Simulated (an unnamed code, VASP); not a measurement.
# GaN in VASP and in the unnamed code

```xyz
2
Lattice="-0.7125 1.9593 1.9593 1.9593 -0.7125 1.9593 1.9593 1.9593 -0.7125" Properties=species:S:1:pos:R:3 pbc="T T T"
Ga    0.0000    0.0000    0.0000
N     2.4046    2.4046    2.4046
```

Alike in both runs: task single point; functional PBE; k mesh 12 × 12 × 12; occupations gaussian, width 0.05 eV; no spin polarisation.

```csv
,VASP,unnamed code
version,VASP 6.6.1,unnamed code
potentials or method,"VASP PAW PBE potentials, release 64 (Ga_d, N), cutoff 520 eV","scalar-relativistic, plane waves, PAW"
valence electrons in the cell,18,18
```

|  | VASP | unnamed code | unnamed code less VASP |
| --- | --- | --- | --- |
| rms of the force components (eV/Å) | 16.767 | 17.191 | +0.4243 |

Atom by atom the forces differ by 0.424 eV/Å (rms over components).

How long it took:

- unnamed code: 8.8 s of wall time on 1 thread of an Arm Neoverse V1, started by `dft run input.yaml --threads 1 --pin off --max-ram 2560MiB --backend cpu --events-out ev --progress --plain --runs-dir out`.

Each time is that of a single run on a shared host, so it is rough. A run may also have computed things that aren't shown. The unnamed code was a development build. These times show the scale of the cost.
